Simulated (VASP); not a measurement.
# TePtS in VASP: notebook

Aim: see how the results for TePtS move with the level of theory and the settings. Levels: r2SCAN, HSE06. Tasks: single point.

All numbers are computed with VASP 6.6.1; they aren't measurements. Logs are shortened: lines on timing, memory, paths and dates and some standing lists are left out, and cuts for length are marked.

## 1. The cell of the first run

The cell holds a slab with vacuum, 3 atoms: a = 3.774 Å, b = 3.741 Å, c = 30.106 Å, α = 90.00°, β = 90.00°, γ = 119.14°.

## 2. Single point, r2SCAN (shear xy strain +2.0%)

File POSCAR:

```
TePtS
1.0
    3.7733890994      0.0377338910      0.0000000000
   -1.8540160415      3.2489838729      0.0000000000
    0.0000000000      0.0000000000     30.1057745008
Pt S Te
1 1 1
Direct
    0.0008246515      0.0000104889      0.3015233684
    0.3363182764      0.6665981027      0.3415021095
    0.6628570720      0.3333914084      0.2538124361
```

File INCAR.step1:

```
PREC     = Accurate       # precision mode
ENCUT    = 520            # plane-wave cutoff, eV
ISMEAR   = 0              # smearing method
SIGMA    = 0.01           # smearing width, eV
LREAL    = False          # projectors in reciprocal space
LASPH    = True           # aspherical terms in the spheres
NELM     = 80             # most SCF steps
LDIPOL   = True         
IDIPOL   = 3            
DIPOL    = 0.5 0.5 0.299
NBANDS   = 18             # bands
GGA      = PE             # functional
ALGO     = Normal         # electronic algorithm
EDIFF    = 1E-4           # SCF threshold, eV
LWAVE    = True           # write WAVECAR
LCHARG   = False          # write CHGCAR
```

File INCAR.step2:

```
PREC     = Accurate       # precision mode
ENCUT    = 520            # plane-wave cutoff, eV
EDIFF    = 1E-6           # SCF threshold, eV
ISMEAR   = 0              # smearing method
SIGMA    = 0.01           # smearing width, eV
LREAL    = False          # projectors in reciprocal space
LASPH    = True           # aspherical terms in the spheres
NELM     = 80             # most SCF steps
ALGO     = Normal         # electronic algorithm
ISIF     = 2              # what is computed and relaxed
LWAVE    = False          # write WAVECAR
LCHARG   = False          # write CHGCAR
LDIPOL   = True         
IDIPOL   = 3            
DIPOL    = 0.5 0.5 0.299
METAGGA  = R2SCAN         # meta-GGA
LMIXTAU  = True         
NBANDS   = 18             # bands
ISTART   = 1
```

File KPOINTS:

```
Automatic mesh
0
Gamma
  12 12 1
```

Potentials or basis: VASP PAW PBE potentials, release 64 (Pt, S, Te).

Launch:

```
$ cat potpaw_PBE.64/Pt/POTCAR potpaw_PBE.64/S/POTCAR potpaw_PBE.64/Te/POTCAR > POTCAR
$ cp INCAR.step1 INCAR
$ mpirun -np 1 vasp_std > vasp.out
$ cp INCAR.step2 INCAR
$ mpirun -np 1 vasp_std > vasp.out
```

OUTCAR:

```text
PREC = Accurate
   ENCUT = 520
   EDIFF = 1E-6
   ISMEAR = 0
   LREAL = False
   LASPH = True
   NELM = 80
   ISIF = 2
   METAGGA = R2SCAN
   ISTART = 1

 ion  position               nearest neighbor table
   1  0.001  0.000  0.302-   2 2.48   2 2.49   2 2.50   3 2.61   3 2.61   3 2.61
   2  0.336  0.667  0.342-   1 2.48   1 2.49   1 2.50
   3  0.663  0.333  0.254-   1 2.61   1 2.61   1 2.61

  Warning from LATTYP: Monoclinic adjustment (A1->A3, A2->A1, A3->A2)!
  LATTYP: Found a simple monoclinic cell.
 ALAT       =     3.7407581703
 B/A-ratio  =     8.0480408330
 C/A-ratio  =     1.0087735139
 COS(beta)  =    -0.4869160342

  Lattice vectors:

 A1 = (  -1.8540160415,   3.2489838729,   0.0000000000)
 A2 = (   0.0000000000,   0.0000000000,  30.1057745008)
 A3 = (   3.7733890994,   0.0377338910,   0.0000000000)

Analysis of symmetry for initial positions (statically):
=====================================================================
 Subroutine PRICEL returns:
 Original cell was already a primitive cell.

 Routine SETGRP: Setting up the symmetry group for a
 simple monoclinic supercell.

 Subroutine GETGRP returns: Found  1 space group operations
 (whereof  1 operations were pure point group operations)
 out of a pool of  4 trial point group operations.

The static configuration has the point symmetry C_1 .

Analysis of symmetry for dynamics (positions and initial velocities):
=====================================================================
 Subroutine PRICEL returns:
 Original cell was already a primitive cell.

 Routine SETGRP: Setting up the symmetry group for a
 simple monoclinic supercell.

 Subroutine GETGRP returns: Found  1 space group operations
 (whereof  1 operations were pure point group operations)
 out of a pool of  4 trial point group operations.

The dynamic configuration has the point symmetry C_1 .

 Subroutine INISYM returns: Found  1 space group operations
 (whereof  1 operations are pure point group operations),
 and found     1 'primitive' translations

----------------------------------------------------------------------------------------

                                     Primitive cell

  volume of cell :     371.1933

  direct lattice vectors                    reciprocal lattice vectors
     3.773389099  0.037733891  0.000000000     0.263510045  0.150370660  0.000000000
    -1.854016041  3.248983873  0.000000000    -0.003060421  0.306042125  0.000000000
     0.000000000  0.000000000 30.105774501     0.000000000  0.000000000  0.033216219

  length of vectors
     3.773577764  3.740758170 30.105774501     0.303395582  0.306057427  0.033216219

  position of ions in fractional coordinates (direct lattice)
     0.000824651  0.000010489  0.301523368
     0.336318276  0.666598103  0.341502109
     0.662857072  0.333391408  0.253812436

  ion indices of the primitive-cell ions
   primitive index   ion index
                 1           1
                 2           2
                 3           3

----------------------------------------------------------------------------------------

 KPOINTS: Automatic mesh

Automatic generation of k-mesh.
 Grid dimensions read from file:
 generate k-points for:   12   12    1

 Generating k-lattice:

  Cartesian coordinates                     Fractional coordinates (reciprocal lattice)
     0.021959170  0.012530888  0.000000000     0.083333333  0.000000000  0.000000000
    -0.000255035  0.025503510  0.000000000     0.000000000  0.083333333  0.000000000
     0.000000000  0.000000000  0.033216219     0.000000000  0.000000000  1.000000000

  Length of vectors
     0.025282965  0.025504786  0.033216219

  Shift w.r.t. Gamma in fractional coordinates (k-lattice)
     0.000000000  0.000000000  0.000000000

 Subroutine IBZKPT returns following result:
 ===========================================

 Found     74 irreducible k-points:

 Following reciprocal coordinates:
            Coordinates               Weight
  0.000000  0.000000  0.000000      1.000000
  0.083333  0.000000  0.000000      2.000000
  0.166667 -0.000000  0.000000      2.000000
  0.250000  0.000000  0.000000      2.000000
  0.333333  0.000000  0.000000      2.000000
  0.416667  0.000000  0.000000      2.000000
[... 16 lines left out ...]
  0.250000  0.166667  0.000000      2.000000
  0.333333  0.166667  0.000000      2.000000
 [... further k-points ...]
   k-points           NKPTS =     74   k-points in BZ     NKDIM =     74   number of bands    NBANDS=     18
   number of dos      NEDOS =    301   number of ions     NIONS =      3
   total plane-waves  NPLWV = 175616
   dimension x,y,z NGX =    28 NGY =   28 NGZ =  224
   dimension x,y,z NGXF=    56 NGYF=   56 NGZF=  448
   ions per type =               1   1   1
   NGX,Y,Z   is equivalent  to a cutoff of  12.34, 12.44, 12.37 a.u.
   NGXF,Y,Z  is equivalent  to a cutoff of  24.67, 24.89, 24.74 a.u.
 SYSTEM =  unknown system
   PREC   = accura    normal or accurate (medium, high low for compatibility)
   ISTART =      1    job   : 0-new  1-cont  2-samecut
   ICHARG =      0    charge: 1-file 2-atom 10-const
   ISPIN  =      1    spin polarized calculation?
   LNONCOLLINEAR =      F non collinear calculations
   LSORBIT =      F    spin-orbit coupling
   LASPH  =      T    aspherical Exc in radial PAW
   ENCUT  =  520.0 eV  38.22 Ry    6.18 a.u.   7.02  6.96 55.98*2*pi/ulx,y,z
   NELM   =     80;   NELMIN=  2; NELMDL=  0     # of ELM steps
   EDIFF  = 0.1E-05   stopping-criterion for ELM
   LREAL  =      F    real-space projection
[... 7 lines left out ...]
   TEBEG  =    0.0;   TEEND  =   0.0 temperature during run
   PSTRESS=    0.0 pullay stress
   NELECT =      22.0000    total number of electrons
   NUPDOWN=      -1.0000    fix difference up-down
   EMIN   =  10.00;   EMAX   =-10.00  energy-range for DOS
   EFERMI =   0.00;   METHOD = LEGACY
   ISMEAR =     0;   SIGMA  =   0.01  broadening in eV -4-tet -1-fermi 0-gaus
   EFERMI_NEDOS =   21; number of points for ismear=-14 and -15
   IALGO  =     38    algorithm
   IMIX   =      4    mixing-type and parameters
     AMIX     =   0.40;   BMIX     =  1.00
     AMIX_MAG =   1.60;   BMIX_MAG =  1.00
  volume/ion in A,a.u.               =     123.73       834.98
  Fermi-wavevector in a.u.,A,eV,Ry     =   0.638287  1.206187  5.543145  0.407410
  Thomas-Fermi vector in A             =   1.703577
   LORBIT       =      0    0 simple, 1 ext, 2 COOP (PROOUT), +10 PAW based schemes
   METAGGA = R2SCAN    functional components
   LHFCALC =     F    Hartree Fock is set to
   AEXX    =    0.0000 exact exchange contribution
   IVDW    =     0    specifies the selected vdW correction
   LEPSILON=     F    determine dielectric tensor
   LRPA    =     F    only Hartree local field effects (RPA)
 non-spin polarized calculation
 Gauss-broadening in eV      SIGMA  =   0.01
  energy-cutoff  :      520.00
  volume of cell :      371.19
 maximum number of plane-waves:     10040
   NGX = 15   NGY = 13   NGZ =111

 number of electron      21.9999998 magnetization

 dipolmoment           0.000000      0.000000      0.107784 electrons x Angstroem

 Free energy of the ion-electron system (eV)
  ---------------------------------------------------
  ext. energy  EPLUGINS =         0.00000000
  ---------------------------------------------------
  free energy    TOTEN  =       -85.89516086 eV

  energy without entropy =      -85.89516086  energy(sigma->0) =      -85.89516086

 E-fermi :  -3.4566     XC(G=0):  -2.2587

 val. band max:       -3.5500265412   @ k =   0.0000   0.0000   0.0000
 cond. band min:      -2.5099620840   @ k =   0.3333   0.3333   0.0000
 fundamental gap:      1.0400644572
 Fermi energy:        -3.4566378413

 k-point     1 :       0.0000    0.0000    0.0000
  band No.  band energies     occupation
      1     -17.5551      2.00000
      2     -15.3870      2.00000
      3      -9.0063      2.00000
      4      -8.9600      2.00000
      5      -8.9042      2.00000
      6      -6.8734      2.00000
[... 10 lines left out ...]
     17       2.6298      0.00000
     18       2.8496      0.00000

 k-point     2 :       0.0833    0.0000    0.0000
  band No.  band energies     occupation
      1     -17.4768      2.00000
      2     -15.3855      2.00000
      3      -9.0656      2.00000
      4      -8.9147      2.00000
      5      -8.7778      2.00000
      6      -6.9564      2.00000
[... 10 lines left out ...]
     17       2.8585      0.00000
     18       2.9674      0.00000

 k-point     3 :       0.1667   -0.0000    0.0000
  band No.  band energies     occupation
      1     -17.2535      2.00000
      2     -15.3787      2.00000
      3      -9.0907      2.00000
      4      -8.7896      2.00000
      5      -8.5494      2.00000
      6      -7.2600      2.00000
[... 10 lines left out ...]
     17       2.8903      0.00000
     18       3.2795      0.00000

 k-point     4 :       0.2500    0.0000    0.0000
  band No.  band energies     occupation
      1     -16.9244      2.00000
      2     -15.3567      2.00000
      3      -9.0539      2.00000
      4      -8.6331      2.00000
      5      -8.3681      2.00000
      6      -7.7314      2.00000
[... 10 lines left out ...]
     17       3.3008      0.00000
     18       3.6684      0.00000

 k-point     5 :       0.3333    0.0000    0.0000
  band No.  band energies     occupation
      1     -16.5715      2.00000
      2     -15.2961      2.00000
      3      -9.2637      2.00000
      4      -8.5199      2.00000
      5      -8.4776      2.00000
      6      -7.6505      2.00000
[... 10 lines left out ...]
     17       3.4471      0.00000
     18       3.9682      0.00000

 k-point     6 :       0.4167    0.0000    0.0000
  band No.  band energies     occupation
      1     -16.3146      2.00000
      2     -15.1876      2.00000
      3      -9.8297      2.00000
      4      -8.4736      2.00000
      5      -8.2252      2.00000
      6      -7.4164      2.00000
[... 307 lines left out ...]
 k-point    21 :       0.0833    0.1667    0.0000
  band No.  band energies     occupation
      1     -17.0457      2.00000
      2     -15.3628      2.00000
      3      -9.0441      2.00000
      4      -8.7231      2.00000
      5      -8.3859      2.00000
      6      -7.4385      2.00000
[... 10 lines left out ...]
     17       3.1312      0.00000
     18       3.5363      0.00000

 k-point    22 :       0.1667    0.1667    0.0000
  band No.  band energies     occupation
      1     -16.7539      2.00000
      2     -15.3257      2.00000
      3      -8.9401      2.00000
      4      -8.7062      2.00000
      5      -8.2521      2.00000
      6      -7.6933      2.00000
[... 10 lines left out ...]
     17       3.5974      0.00000
     18       3.7803      0.00000

 k-point    23 :       0.2500    0.1667    0.0000
  band No.  band energies     occupation
      1     -16.4535      2.00000
      2     -15.2388      2.00000
      3      -9.1042      2.00000
      4      -8.7198      2.00000
      5      -8.2058      2.00000
      6      -7.7802      2.00000
[... 10 lines left out ...]
     17       4.0658      0.00000
     18       4.3084      0.00000

 k-point    24 :       0.3333    0.1667    0.0000
  band No.  band energies     occupation
      1     -16.2462      2.00000
      2     -15.1054      2.00000
      3      -9.5940      2.00000
      4      -8.6517      2.00000
      5      -8.0772      2.00000
      6      -7.6011      2.00000
[... 10 lines left out ...]
     17       4.5144      0.00000
     18       4.6861      0.00000

 [... further k-points ...]

------------------------ aborting loop because EDIFF is reached ----------------------------------------

 vacuum level on the upper side and lower side of the slab       (xc-potential included)         0.763        -0.790

  FORCE on cell =-STRESS in cart. coord.  units (eV):
  Direction    XX          YY          ZZ          XY          YZ          ZX
  --------------------------------------------------------------------------------------
  -------------------------------------------------------------------------------------
  Total       -0.0618941     -0.0595328     -0.0607174     -0.4168325     -0.0000214     -0.0010235
  in kB       -0.2671529     -0.2569606     -0.2620740     -1.7991692     -0.0000924     -0.0044179
  external PRESSURE =      -0.2620625 kB  Pullay stress =       0.0000000 kB

 VOLUME and BASIS-vectors are now :
 -----------------------------------------------------------------------------
  energy-cutoff  :      520.00
  volume of cell :      371.19
      direct lattice vectors                 reciprocal lattice vectors
     3.773389099  0.037733891  0.000000000     0.263510045  0.150370660  0.000000000
    -1.854016041  3.248983873  0.000000000    -0.003060421  0.306042125  0.000000000
     0.000000000  0.000000000 30.105774501     0.000000000  0.000000000  0.033216219

 POSITION                                       TOTAL-FORCE (eV/Angst)
 -----------------------------------------------------------------------------------
      0.00309      0.00007      9.07759        -0.002654     -0.000008      0.002056
      0.03318      2.17846     10.28119         0.001077      0.000059     -0.017668
      1.88310      1.10820      7.64122         0.001577     -0.000051      0.015612
 -----------------------------------------------------------------------------------
    total drift:                               -0.000090     -0.000312     -0.000025

  FREE ENERGIE OF THE ION-ELECTRON SYSTEM (eV)
  ---------------------------------------------------
  free  energy   TOTEN  =       -85.8951608614 eV

  energy  without entropy=      -85.8951608614  energy(sigma->0) =      -85.89516086

 vacuum level on the upper side and lower side of the slab         2.971         1.390
```

It took 1.6 h on 1 thread of Intel Xeon 8259CL, shared host; peak memory 0.89 GiB.

What came out:

* Free energy: -85.8952 eV
* Largest force: 0.018 eV/Å
* Band gap on the k mesh: 1.04 eV (least direct gap 1.55 eV)

Forces in eV/Å, atoms in the order of the input:
```
Pt  -0.003  0.000  0.002
S    0.001  0.000 -0.018
Te   0.002  0.000  0.016
```

Levels at points of the mesh, in eV from the valence-band top:
| k point | band 9 | band 10 | band 11 | band 12 | band 13 | band 14 |
| --- | --- | --- | --- | --- | --- | --- |
| (0.00, 0.00, 0.00) | -0.50 | -0.14 | 0.00 | 3.06 | 3.09 | 4.49 |
| (0.50, 0.00, 0.00) | -2.41 | -1.90 | -1.49 | 2.27 | 2.70 | 4.40 |
| (0.00, 0.50, 0.00) | -2.36 | -2.00 | -1.45 | 2.29 | 2.67 | 4.34 |
| (0.50, 0.50, 0.00) | -2.32 | -2.09 | -1.40 | 2.33 | 2.62 | 4.27 |

Caveat: the cell differs from its parent crystal (shear xy strain +2.0%); the PAW data sets were made with another functional, which shifts forces and pressure a little; spin-orbit coupling is left out, which moves the levels of the heavy elements.

## 3. Single point, HSE06

File POSCAR:

```
TePtS
1.0
    3.7733890994      0.0000000000      0.0000000000
   -1.8866945497      3.2678508184      0.0000000000
    0.0000000000      0.0000000000     30.1057745008
Pt S Te
1 1 1
Direct
    0.0000000000      0.0000000000      0.3015163132
    0.3333333333      0.6666666667      0.3415035553
    0.6666666667      0.3333333333      0.2538180455
```

File INCAR.step1:

```
SYSTEM = TePtS
ALGO = Normal ; DIPOL = 0.5 0.5 0.299
EDIFF = 1E-5 ; ENCUT = 520
GGA = PE ; IDIPOL = 3
ISIF = 2 ; ISMEAR = 0
LASPH = .TRUE. ; LDIPOL = .TRUE.
LREAL = .FALSE. ; LWAVE = .TRUE.
NBANDS = 18 ; NELM = 60
PREC = Accurate ; SIGMA = 0.01
```

File INCAR.step2:

```
SYSTEM = TePtS
ALGO = Normal ; DIPOL = 0.5 0.5 0.299
EDIFF = 1E-6 ; ENCUT = 520
GGA = PE ; HFSCREEN = 0.2079
IDIPOL = 3 ; ISIF = 2
ISMEAR = 0 ; ISTART = 1
LASPH = .TRUE. ; LCHARG = .TRUE.
LDIPOL = .TRUE. ; LELF = .TRUE.
LHFCALC = .TRUE. ; LREAL = .FALSE.
LVACPOTAV = .TRUE. ; LVHAR = .TRUE.
LWAVE = .FALSE. ; NBANDS = 18
NELM = 60 ; PREC = Accurate
PRECFOCK = Normal ; SIGMA = 0.01
```

File KPOINTS:

```
k-points
0
G
  6 6 1
  0 0 0
```

Potentials or basis: VASP PAW PBE potentials, release 64 (Pt, S, Te).

Launch:

```
$ cat potpaw_PBE.64/Pt/POTCAR potpaw_PBE.64/S/POTCAR potpaw_PBE.64/Te/POTCAR > POTCAR
$ cp INCAR.step1 INCAR
$ mpirun -np 1 vasp_std > vasp.out
$ cp INCAR.step2 INCAR
$ mpirun -np 1 vasp_std > vasp.out
```

Wall time 50 min (1 thread of Intel Xeon 8259CL, shared host); peak memory 0.67 GiB.

The run converged. Its results:

```
Free energy            : -17.2002 eV
Largest force          : 0.357 eV/Å
Band gap on the k mesh : 1.48 eV (least direct gap 2.16 eV)
```

Forces on the atoms (eV/Å):
```
Pt   0.000  0.000  0.048
S    0.000  0.000 -0.357
Te   0.000  0.000  0.310
```

Levels at points of the mesh, in eV from the valence-band top:
```
           k point  band 9  band 10  band 11  band 12  band 13  band 14
(0.00, 0.00, 0.00)   -0.54     0.00     0.00     3.60     3.60     4.51
(0.50, 0.00, 0.00)   -2.71    -2.10    -1.57     2.82     3.20     4.82
```

Caveat: the PAW data sets were made with another functional, which shifts forces and pressure a little; spin-orbit coupling is left out, which moves the levels of the heavy elements.
